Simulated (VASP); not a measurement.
As:

```
As
1.0
     2.98259    0.00000    0.00000
    -1.49130    2.58300    0.00000
     0.00000    0.00000    5.00492
As
2
Direct
  0.33333 0.66667 0.25000
  0.66667 0.33333 0.75000
```

This isn't the form of As at room conditions, which is rhombohedral.

Base run:

* Program: VASP 6.6.1
* Functional: PBE
* Potentials or basis: VASP PAW PBE potentials, release 64 (As)
* Cutoff: 500 eV
* k mesh: 15 × 15 × 8
* Occupations: fermi-dirac, width 0.08 eV
* Spin: no spin polarisation

Its results: band gap on the k mesh zero (bands 5 and 6 overlap by 8.71 eV); pressure 0.0 GPa.

Task: The run is repeated on the same cell with these changes: functional from PBE to PBEsol; cutoff from 500 eV to 400 eV; further incar settings from ALGO = Normal; EDIFF = 1e-06; NBANDS = 12 to ALGO = Normal; EDIFF = 1e-08; NBANDS = 12. What comes out?

Result: Band gap on the k mesh zero (bands 5 and 6 overlap by 8.73 eV); pressure -3.8 GPa.

Caveats: the cell stands under tension (at least some runs); the PAW data sets were made with another functional, which shifts forces and pressure a little (at least some runs).

Cost: of two timed runs behind this (inputs of 2 atoms), the shorter needed 15 s of wall time and the longer 22 s, on one MPI rank of Intel Xeon 8481C. Of these: PBE single point, 15 s. Launch command: `mpirun -np 1 vasp_std > vasp.out`. The hosts were shared with other jobs, which can slow a run.
